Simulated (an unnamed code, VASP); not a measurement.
## One calculation of CaNiN2, two programs

File INCAR:

```
SYSTEM = CaNiN2
PREC = Accurate
ENCUT = 520
EDIFF = 1E-6
ISMEAR = -1
SIGMA = 0.0869
LREAL = .False.
LASPH = .True.
NELM = 100
ALGO = Normal
ISIF = 2
LWAVE = .False.
LCHARG = .False.
GGA = PE
NBANDS = 40
```

Contents of KPOINTS:

```
Automatic mesh
0
Gamma
  5 5 3
  0 0 0
```

Contents of POSCAR:

```
CaNiN2
1.0
    3.8136340000      0.0000000000      0.0000000000
    0.0000000000      3.5003280100      0.0000000000
    0.0000000000      0.0000000000      7.3066967500
Ca Ni N
2 2 4
Direct
    0.2500000000      0.7500000000      0.8490000000
    0.7500000000      0.2500000000      0.1510000000
    0.2500000000      0.7500000000      0.4140000000
    0.7500000000      0.2500000000      0.5860000000
    0.2500000000      0.2500000000      0.5255000000
    0.7500000000      0.7500000000      0.4745000000
    0.2500000000      0.7500000000      0.1632000000
    0.7500000000      0.2500000000      0.8368000000
```

Input for the unnamed code:

```yaml
crystal:
  lattice:
    - [3.813634, 0.0, 0.0]
    - [0.0, 3.50032801, 0.0]
    - [0.0, 0.0, 7.30669675]
  atoms:
    - { symbol: Ca, position: [0.25, 0.75, 0.849] }
    - { symbol: Ca, position: [0.75, 0.25, 0.151] }
    - { symbol: Ni, position: [0.25, 0.75, 0.414] }
    - { symbol: Ni, position: [0.75, 0.25, 0.586] }
    - { symbol: "N", position: [0.25, 0.25, 0.5255] }
    - { symbol: "N", position: [0.75, 0.75, 0.4745] }
    - { symbol: "N", position: [0.25, 0.75, 0.1632] }
    - { symbol: "N", position: [0.75, 0.25, 0.8368] }
  symmetry: { tolerance: 0.0003 }
kpoints:
  mp_grid: { grid: [5, 5, 3], shift: [0, 0, 0] }
magnetization:
  spin_polarized: false
scf:
  occupations: { method: fermi_dirac, width: 0.0869 }
hamiltonian:
  pseudopotentials: { kind: paw }
  xc: pbe
basis:
  ecutwfc: 420
output:
  forces: true
  stress: true
  eigenvalues: true
  write_density: true
  write_potential: true
  elf: true
  volumetric_format: npy
```

Alike in both runs: task single point; functional PBE; k mesh 5 × 5 × 3; occupations fermi-dirac, width 0.0869 eV; no spin polarisation.

|  | VASP | unnamed code |
| --- | --- | --- |
| version | VASP 6.6.1 | unnamed code |
| potentials or method | VASP PAW PBE potentials, release 64 (Ca_sv, Ni, N), cutoff 520 eV | PAW plane waves |
| valence electrons in the cell | 60 | 76 |

```csv
,VASP,unnamed code,unnamed code less VASP
gap on the k mesh at the Fermi level (eV),none,none,-
pressure (GPa),0.0,-0.4,-0.44
"traceless stress, the component that is largest in VASP (GPa)",4.38,4.35,-0.030
rms of the force components (eV/Å),0.325,0.316,-0.0090
```

Atom by atom the forces differ by 0.016 eV/Å (rms over components). A gap of «none» marks a metal or a gap that the smearing closes. The functional is the same, so the differences come from potentials, cutoffs and numerics. VASP's potentials hold 60 valence electrons a cell and the unnamed code's 76, so a difference there can come from the potentials and not from the codes.
